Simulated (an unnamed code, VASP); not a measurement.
## Two plane-wave programs on BN

```
CELL_PARAMETERS angstrom
2.60497 0.00000 0.00000
-1.30248 2.25597 0.00000
0.00000 0.00000 6.63772
ATOMIC_POSITIONS crystal
B 0.33333 0.66667 0.25000
B 0.66667 0.33333 0.75000
N 0.33333 0.66667 0.75000
N 0.66667 0.33333 0.25000
```

Alike in both runs: task single point; functional LDA; k mesh 12 × 12 × 4; occupations gaussian, width 0.05 eV; no spin polarisation.

|  | VASP | unnamed code |
| --- | --- | --- |
| version | VASP 6.6.1 | unnamed code |
| potentials or method | VASP PAW LDA potentials, release 64 (B, N), cutoff 520 eV | scalar-relativistic, plane waves, PAW |
| valence electrons in the cell | 16 | 16 |

```tsv
	VASP	unnamed code	unnamed code less VASP
gap on the k mesh at the Fermi level (eV)	3.86	3.87	+0.009
least direct gap on the mesh (eV)	4.20	4.21	+0.009
pressure (GPa)	-27.6	-28.1	-0.44
traceless stress, the component that is largest in VASP (GPa)	26.74	27.34	+0.595
```

LDA's correlation is that of Perdew and Zunger in VASP and of Perdew and Wang (1992) in the unnamed code.

How long it took:

- unnamed code: 1.2 s of wall time on 1 thread of an Intel Xeon 6975P-C (Granite Rapids), started by `dft run input.yaml --threads 1 --pin off --max-ram 2048MiB --backend cpu --events-out ev --progress --plain --runs-dir out`.

Each run was timed once on a host shared with other jobs, which can slow it. A time includes anything else that the run computed. The unnamed code was a development build.
